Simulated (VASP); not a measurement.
# GaP (Imm2) in VASP: relaxation of the atoms with LDA

Aim: the relaxation of the atoms of GaP with LDA.

Everything below comes from runs of VASP 6.6.1. Logs are shortened: lines on timing, memory, paths and dates and some standing lists are left out, and cuts for length are marked.

## 1. The cell of the first run

It takes space group Imm2 (No. 44, orthorhombic). The conventional cell has a = 3.774 Å, b = 3.834 Å, c = 5.337 Å, α = 90.00°, β = 90.00°, γ = 90.00°. Within 3.1 Å of Ga (site symmetry mm2) lie 4 P at 2.32 to 2.33 Å. Within 3.1 Å of P (site symmetry mm2) lie 4 Ga at 2.32 to 2.33 Å.

## 2. Relaxation of the atoms, LDA (strained cell)

INCAR

```
SYSTEM = GaP
ALGO     = Normal         ! electronic algorithm
EDIFF    = 1E-7           ! SCF threshold, eV
EDIFFG   = -0.002         ! ionic threshold
ENCUT    = 450            ! plane-wave cutoff, eV
GGA      = CA             ! functional
GGA_COMPAT= .False.      
IBRION   = 2              ! ionic algorithm
ISIF     = 2              ! what is computed and relaxed
ISMEAR   = 0              ! smearing method
LASPH    = .True.         ! aspherical terms in the spheres
LCHARG   = .False.        ! write CHGCAR
LREAL    = .False.        ! projectors in reciprocal space
LWAVE    = .False.        ! write WAVECAR
NELM     = 120            ! most SCF steps
NELMIN   = 4            
NSW      = 60             ! ionic steps
PREC     = Accurate       ! precision mode
SIGMA    = 0.02           ! smearing width, eV
```

KPOINTS

```
k-points
0
Gamma
  8 8 8
  0 0 0
```

POSCAR

```
GaP
1.0
    0.0212232290      2.6899724376      2.6687492086
    2.6899724376      0.0212232290      2.6687492086
    2.7111956666      2.7111956666      0.0000000000
Ga P
1 1
Direct
    0.0012058469      0.0012058469     -0.0012058469
    0.2487941531      0.2487941531      0.2512058469
```

Potentials or basis: VASP PAW LDA potentials, release 64 (Ga_d, P).

Run with:

```
> cat potpaw_LDA.64/Ga_d/POTCAR potpaw_LDA.64/P/POTCAR > POTCAR
> mpirun -np 1 vasp_std > vasp.out
```

OUTCAR:

```text
SYSTEM = GaP
   EDIFF = 1E-7
   EDIFFG = -0.002
   ENCUT = 450
   GGA = CA
   IBRION = 2
   ISIF = 2
   ISMEAR = 0
   LASPH = .True.
   LREAL = .False.
   NELM = 120
   NELMIN = 4
   NSW = 60
   PREC = Accurate

 ion  position               nearest neighbor table
   1  0.001  0.001  0.999-   2 2.32   2 2.32   2 2.33   2 2.33
   2  0.249  0.249  0.251-   1 2.32   1 2.32   1 2.33   1 2.33

  LATTYP: Found a body centered orthorhombic cell.
 ALAT       =     3.7741813254
 B/A-ratio  =     1.0159050007
 C/A-ratio  =     1.4142135624

  Lattice vectors:

 A1 = (   2.6899724376,   0.0212232290,  -2.6687492086)
 A2 = (  -2.6899724376,  -0.0212232290,  -2.6687492086)
 A3 = (   0.0212232290,   2.6899724376,   2.6687492086)

Analysis of symmetry for initial positions (statically):
=====================================================================
 Subroutine PRICEL returns:
 Original cell was already a primitive cell.

 Routine SETGRP: Setting up the symmetry group for a
 body centered orthorhombic supercell.

 Subroutine GETGRP returns: Found  4 space group operations
 (whereof  4 operations were pure point group operations)
 out of a pool of  8 trial point group operations.

The static configuration has the point symmetry C_2v.

Analysis of symmetry for dynamics (positions and initial velocities):
=====================================================================
 Subroutine PRICEL returns:
 Original cell was already a primitive cell.

 Routine SETGRP: Setting up the symmetry group for a
 body centered orthorhombic supercell.

 Subroutine GETGRP returns: Found  4 space group operations
 (whereof  4 operations were pure point group operations)
 out of a pool of  8 trial point group operations.

The dynamic configuration has the point symmetry C_2v.

 Subroutine INISYM returns: Found  4 space group operations
 (whereof  4 operations are pure point group operations),
 and found     1 'primitive' translations

----------------------------------------------------------------------------------------

                                     Primitive cell

  volume of cell :      38.6195

  direct lattice vectors                    reciprocal lattice vectors
     0.021223229  2.689972438  2.668749209    -0.187353686  0.187353686  0.187353686
     2.689972438  0.021223229  2.668749209     0.187353686 -0.187353686  0.187353686
     2.711195667  2.711195667  0.000000000     0.184420478  0.184420478 -0.187353686

  length of vectors
     3.789277567  3.789277567  3.834209682     0.324506102  0.324506102  0.321128057

  position of ions in fractional coordinates (direct lattice)
     0.001205847  0.001205847  0.998794153
     0.248794153  0.248794153  0.251205847

  ion indices of the primitive-cell ions
   primitive index   ion index
                 1           1
                 2           2

----------------------------------------------------------------------------------------

 KPOINTS: k-points

Automatic generation of k-mesh.
 Grid dimensions read from file:
 generate k-points for:    8    8    8

 Generating k-lattice:

  Cartesian coordinates                     Fractional coordinates (reciprocal lattice)
    -0.023419211  0.023419211  0.023419211     0.125000000 -0.000000000  0.000000000
     0.023419211 -0.023419211  0.023419211    -0.000000000  0.125000000  0.000000000
     0.023052560  0.023052560 -0.023419211     0.000000000  0.000000000  0.125000000

  Length of vectors
     0.040563263  0.040563263  0.040141007

  Shift w.r.t. Gamma in fractional coordinates (k-lattice)
     0.000000000  0.000000000  0.000000000

 Subroutine IBZKPT returns following result:
 ===========================================

 Found     95 irreducible k-points:

 Following reciprocal coordinates:
            Coordinates               Weight
  0.000000  0.000000  0.000000      1.000000
  0.125000  0.000000  0.000000      4.000000
  0.250000  0.000000  0.000000      4.000000
  0.375000  0.000000  0.000000      4.000000
  0.500000  0.000000  0.000000      2.000000
  0.125000  0.125000  0.000000      2.000000
[... 16 lines left out ...]
  0.125000  0.000000  0.125000      4.000000
  0.250000  0.000000  0.125000      8.000000
 [... further k-points ...]
   k-points           NKPTS =     95   k-points in BZ     NKDIM =     95   number of bands    NBANDS=     13
   number of dos      NEDOS =    301   number of ions     NIONS =      2
   total plane-waves  NPLWV =  21952
   dimension x,y,z NGX =    28 NGY =   28 NGZ =   28
   dimension x,y,z NGXF=    56 NGYF=   56 NGZF=   56
   ions per type =               1   1
   NGX,Y,Z   is equivalent  to a cutoff of  12.28, 12.28, 12.14 a.u.
   NGXF,Y,Z  is equivalent  to a cutoff of  24.57, 24.57, 24.28 a.u.
 SYSTEM =  GaP
   PREC   = accura    normal or accurate (medium, high low for compatibility)
   ISTART =      0    job   : 0-new  1-cont  2-samecut
   ICHARG =      2    charge: 1-file 2-atom 10-const
   ISPIN  =      1    spin polarized calculation?
   LNONCOLLINEAR =      F non collinear calculations
   LSORBIT =      F    spin-orbit coupling
   LASPH  =      T    aspherical Exc in radial PAW
   ENCUT  =  450.0 eV  33.07 Ry    5.75 a.u.   6.55  6.55  6.63*2*pi/ulx,y,z
   NELM   =    120;   NELMIN=  4; NELMDL= -5     # of ELM steps
   EDIFF  = 0.1E-06   stopping-criterion for ELM
   LREAL  =      F    real-space projection
   EDIFFG = -.2E-02   stopping-criterion for IOM
   NSW    =     60    number of steps for IOM
   IBRION =      2    ionic relax: 0-MD 1-quasi-New 2-CG
   NFREE  =      1    steps in history (QN), initial steepest desc. (CG)
   ISIF   =      2    stress and relaxation
   ISYM   =      2    0-nonsym 1-usesym 2-fastsym
   POTIM  = 0.5000    time-step for ionic-motion
   TEBEG  =    0.0;   TEEND  =   0.0 temperature during run
   PSTRESS=    0.0 pullay stress
   NELECT =      18.0000    total number of electrons
   NUPDOWN=      -1.0000    fix difference up-down
   EMIN   =  10.00;   EMAX   =-10.00  energy-range for DOS
   EFERMI =   0.00;   METHOD = LEGACY
   ISMEAR =     0;   SIGMA  =   0.02  broadening in eV -4-tet -1-fermi 0-gaus
   EFERMI_NEDOS =   21; number of points for ismear=-14 and -15
   IALGO  =     38    algorithm
   IMIX   =      4    mixing-type and parameters
     AMIX     =   0.40;   BMIX     =  1.00
     AMIX_MAG =   1.60;   BMIX_MAG =  1.00
  volume/ion in A,a.u.               =      19.31       130.31
  Fermi-wavevector in a.u.,A,eV,Ry     =   1.269298  2.398625 21.920577  1.611117
  Thomas-Fermi vector in A             =   2.402347
   LORBIT       =      0    0 simple, 1 ext, 2 COOP (PROOUT), +10 PAW based schemes
   GGA     = CA    functional components
   LHFCALC =     F    Hartree Fock is set to
   AEXX    =    0.0000 exact exchange contribution
   IVDW    =     0    specifies the selected vdW correction
   LEPSILON=     F    determine dielectric tensor
   LRPA    =     F    only Hartree local field effects (RPA)
 conjugate gradient relaxation of ions
 non-spin polarized calculation
 Gauss-broadening in eV      SIGMA  =   0.02
  energy-cutoff  :      450.00
  volume of cell :       38.62
 maximum number of plane-waves:       869
 NGX is ok and might be reduce to    28
   NGX = 13   NGY = 13   NGZ = 13

 number of electron      17.9999992 magnetization

 Free energy of the ion-electron system (eV)
  ---------------------------------------------------
  ext. energy  EPLUGINS =         0.00000000
  ---------------------------------------------------
  free energy    TOTEN  =       -10.44500493 eV

  energy without entropy =      -10.44500493  energy(sigma->0) =      -10.44500493

 E-fermi :   5.1431     XC(G=0): -10.3755

 val. band max:        5.0555073330   @ k =   0.0000   0.0000   0.0000
 cond. band min:       6.2993024665   @ k =   0.5000   0.5000   0.0000
 fundamental gap:      1.2437951335
 Fermi energy:         5.1430926706

 k-point     1 :       0.0000    0.0000    0.0000
  band No.  band energies     occupation
      1      -9.7942      2.00000
      2      -9.7937      2.00000
      3      -9.7917      2.00000
      4      -9.6806      2.00000
      5      -9.6798      2.00000
      6      -7.8703      2.00000
      7       4.9218      2.00000
      8       5.0309      2.00000
      9       5.0555      2.00000
     10       7.0192      0.00000
     11       8.6947      0.00000
     12       8.7840      0.00000
     13       8.8824      0.00000

 k-point     2 :       0.1250    0.0000    0.0000
  band No.  band energies     occupation
      1      -9.8095      2.00000
      2      -9.7881      2.00000
      3      -9.7869      2.00000
      4      -9.6806      2.00000
      5      -9.6799      2.00000
      6      -7.6523      2.00000
      7       3.3781      2.00000
      8       4.6639      2.00000
      9       4.7821      2.00000
     10       7.4913      0.00000
     11       9.0787      0.00000
     12       9.1937      0.00000
     13       9.5370      0.00000

 k-point     3 :       0.2500    0.0000    0.0000
  band No.  band energies     occupation
      1      -9.8443      2.00000
      2      -9.7763      2.00000
      3      -9.7752      2.00000
      4      -9.6790      2.00000
      5      -9.6785      2.00000
      6      -7.0323      2.00000
      7       1.0152      2.00000
      8       4.1899      2.00000
      9       4.3097      2.00000
     10       7.0946      0.00000
     11       9.6072      0.00000
     12       9.7152      0.00000
     13      11.4730      0.00000
[... 305 lines left out ...]
 k-point    23 :       0.1250    0.0000    0.1250
  band No.  band energies     occupation
      1      -9.8193      2.00000
      2      -9.7833      2.00000
      3      -9.7814      2.00000
      4      -9.6848      2.00000
      5      -9.6767      2.00000
      6      -7.5854      2.00000
      7       3.4306      2.00000
      8       4.2905      2.00000
      9       4.3174      2.00000
     10       7.9850      0.00000
     11       8.5197      0.00000
     12       9.7783      0.00000
     13       9.8243      0.00000

 k-point    24 :       0.2500    0.0000    0.1250
  band No.  band energies     occupation
      1      -9.8464      2.00000
      2      -9.7728      2.00000
      3      -9.7698      2.00000
      4      -9.6886      2.00000
      5      -9.6731      2.00000
      6      -7.0983      2.00000
      7       1.6513      2.00000
      8       3.7379      2.00000
      9       3.8290      2.00000
     10       7.8766      0.00000
     11       8.8398      0.00000
     12      10.5595      0.00000
     13      10.6353      0.00000

 [... further k-points ...]

------------------------ aborting loop because EDIFF is reached ----------------------------------------

  FORCE on cell =-STRESS in cart. coord.  units (eV):
  Direction    XX          YY          ZZ          XY          YZ          ZX
  --------------------------------------------------------------------------------------
  -------------------------------------------------------------------------------------
  Total        0.2835958      0.2835958      0.4269465     -0.2711851      0.0000000      0.0000000
  in kB       11.7653281     11.7653281     17.7124082    -11.2504538      0.0000000      0.0000000
  external PRESSURE =      13.7476881 kB  Pullay stress =       0.0000000 kB

 VOLUME and BASIS-vectors are now :
 -----------------------------------------------------------------------------
  energy-cutoff  :      450.00
  volume of cell :       38.62
      direct lattice vectors                 reciprocal lattice vectors
     0.021223229  2.689972438  2.668749209    -0.187353686  0.187353686  0.187353686
     2.689972438  0.021223229  2.668749209     0.187353686 -0.187353686  0.187353686
     2.711195667  2.711195667  0.000000000     0.184420478  0.184420478 -0.187353686

 POSITION                                       TOTAL-FORCE (eV/Angst)
 -----------------------------------------------------------------------------------
      2.71120      2.71120      0.00644         0.000000      0.000000     -0.001762
      1.35560      1.35560      1.32794        -0.000000     -0.000000      0.001762
 -----------------------------------------------------------------------------------
    total drift:                                0.000000      0.000000      0.000192

  FREE ENERGIE OF THE ION-ELECTRON SYSTEM (eV)
  ---------------------------------------------------
  free  energy   TOTEN  =       -10.4450049346 eV

  energy  without entropy=      -10.4450049346  energy(sigma->0) =      -10.44500493

 reached required accuracy - stopping structural energy minimisation
```

Run time: 53 s. Hardware: 1 thread of Oxide Virtual Turin-like, shared host; peak memory 0.13 GiB.

Results:

* Free energy: -10.4450 eV
* Pressure after relaxing: 1.4 GPa
* Band gap on the k mesh: 1.24 eV (least direct gap 1.96 eV)

Stress tensor (GPa, compression positive):
```
 1.18 -1.13  0.00
-1.13  1.18  0.00
 0.00  0.00  1.77
```

Final structure:
```yaml
crystal:
  lattice:
    - [0.02122, 2.68997, 2.66875]
    - [2.68997, 0.02122, 2.66875]
    - [2.71120, 2.71120, 0.00000]
  atoms:
    - { symbol: Ga, position: [0.00121, 0.00121, 0.99879] }
    - { symbol: P, position: [0.24879, 0.24879, 0.25121] }
```

Caveat: the cell differs from its parent crystal (strained cell).
